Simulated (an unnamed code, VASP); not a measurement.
Two plane-wave programs on CsAg2

File INCAR:

```
PREC = Accurate
ENCUT = 600
EDIFF = 1E-6
ISMEAR = 0
SIGMA = 0.1
LREAL = F
LASPH = T
NELM = 80
ALGO = Fast
ISIF = 3
LWAVE = F
LCHARG = F
GGA = PE
IBRION = 2
NSW = 90
EDIFFG = -0.04
```

KPOINTS

```
Automatic mesh
0
Gamma
  4 4 2
```

Contents of POSCAR:

```
CsAg2
1.0
    4.3030192185      0.0000000000      0.0000000000
    0.0000000000      4.3030192185      0.0000000000
    0.0000000000      0.0000000000      9.0304429267
Cs Ag
2 4
Direct
    0.5000000000      0.0000000000      0.2800000000
    0.0000000000      0.5000000000      0.7200000000
    0.0000000000      0.0000000000      0.0000000000
    0.5000000000      0.5000000000      0.0000000000
    0.5000000000      0.0000000000      0.6400000000
    0.0000000000      0.5000000000      0.3600000000
```

Input for the unnamed code:

```yaml
crystal:
  lattice:
    - [4.3030192185, 0.0, 0.0]
    - [0.0, 4.3030192185, 0.0]
    - [0.0, 0.0, 9.0304429267]
  atoms:
    - { symbol: Cs, position: [0.5, 0.0, 0.28] }
    - { symbol: Cs, position: [0.0, 0.5, 0.72] }
    - { symbol: Ag, position: [0.0, 0.0, 0.0] }
    - { symbol: Ag, position: [0.5, 0.5, 0.0] }
    - { symbol: Ag, position: [0.5, 0.0, 0.64] }
    - { symbol: Ag, position: [0.0, 0.5, 0.36] }
basis:
  ecutwfc: 420
kpoints:
  mp_grid: { grid: [4, 4, 2] }
hamiltonian:
  xc: pbe
scf:
  occupations: { method: gaussian, width: 0.1 }
  lower_state_search: "off"
output:
  forces: true
  stress: true
  eigenvalues: true
relax:
  adjacent_minimum: "off"
  f_tol: 0.04
  max_steps: 70
  cell: { stress_tol: 0.4 }
```

Alike in both runs: task relaxation of cell and atoms; functional PBE; k mesh 4 × 4 × 2; occupations gaussian, width 0.1 eV; no spin polarisation.

```csv
,VASP,unnamed code
version,VASP 6.6.1,unnamed code
potentials or method,"VASP PAW PBE potentials, release 64 (Cs_sv, Ag), cutoff 600 eV","scalar-relativistic, plane waves, PAW"
valence electrons in the cell,62,94
```

```csv
,VASP,unnamed code,unnamed code less VASP
"gap on the k mesh at the Fermi level, each at its own relaxed structure (eV)",none,none,-
relaxed volume (Å³/atom),33.15,33.17,+0.024
relaxed cell length with the largest relative difference (Å),12.804,12.842,+0.0378
```

A gap of «none» marks a metal or a gap that the smearing closes. VASP's potentials hold 62 valence electrons a cell and the unnamed code's 94, so a difference there can come from the potentials and not from the codes.

The k mesh is coarse, so the values compare programs but aren't converged. Spin-orbit coupling is off throughout. Noted on VASP's run: the volume moved by over 15 %.

Time and hardware:

|  | unnamed code | VASP |
| --- | --- | --- |
| wall time | 186 s | not given |
| run on | 1 thread | 1 core |
| processor | Arm Neoverse V1 | Intel Xeon 6975P-C (Granite Rapids) |
| launch command | `dft run input.yaml --threads 1 --pin off --max-ram 2560MiB --backend cpu --events-out ev --progress --plain --runs-dir out` | `mpirun -np 1 vasp_std > vasp.out` |

Each run was timed once on a host shared with other jobs, which can slow it. The unnamed code's time covers its whole relaxation, of 16 steps. The unnamed code was a development build. These times show the scale of the cost.
